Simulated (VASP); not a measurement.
A run of VASP 6.6.1 is set up as follows.

File INCAR:

```
ALGO     = Fast           # electronic algorithm
EDIFF    = 1E-7           # SCF threshold, eV
EDIFFG   = -0.01          # ionic threshold
ENCUT    = 600            # plane-wave cutoff, eV
GGA      = PE             # functional
IBRION   = 2              # ionic algorithm
ISIF     = 3              # what is computed and relaxed
ISMEAR   = 0              # smearing method
LASPH    = T              # aspherical terms in the spheres
LCHARG   = F              # write CHGCAR
LREAL    = F              # projectors in reciprocal space
LWAVE    = F              # write WAVECAR
NELM     = 80             # most SCF steps
NSW      = 100            # ionic steps
PREC     = Accurate       # precision mode
SIGMA    = 0.1            # smearing width, eV
```

File KPOINTS:

```
k-points
0
Gamma
  20 20 20
```

The input POSCAR:

```
Os
1.0
    1.3888258904     -4.0367962255      0.0000000000
    1.3888258904      4.0367962255      0.0000000000
    0.0000000000      0.0000000000      2.7463047179
Os
2
Direct
    0.8548707623      0.1451292377      0.7500000000
    0.1451292377      0.8548707623      0.2500000000
```

Potentials or basis: VASP PAW PBE potentials, release 64 (Os).

Command:

```console
$ cat potpaw_PBE.64/Os/POTCAR > POTCAR
$ mpirun -np 1 vasp_std > vasp.out
```

(1) Predict the relaxed cell.

(2) Estimate the relaxed volume.

(3) What does it give for the space group after relaxing (to 0.1 Å)?

(4) Predict the band gap on the k mesh.

Results:

(1) a = 4.259 Å, b = 4.259 Å, c = 2.747 Å, α = 90.00°, β = 90.00°, γ = 141.82°.

(2) 15.40 Å³/atom.

(3) Cmcm (No. 63).

(4) zero (bands 8 and 9 overlap by 3.08 eV).

Caveat: spin-orbit coupling is left out, which moves the levels of the heavy elements.

Time and hardware: the PBE cell relaxation behind this (2 atoms in its input) took 16 min of wall time on one MPI rank of Intel Xeon 6975P-C (Granite Rapids). The host was shared with other jobs, which can slow a run.
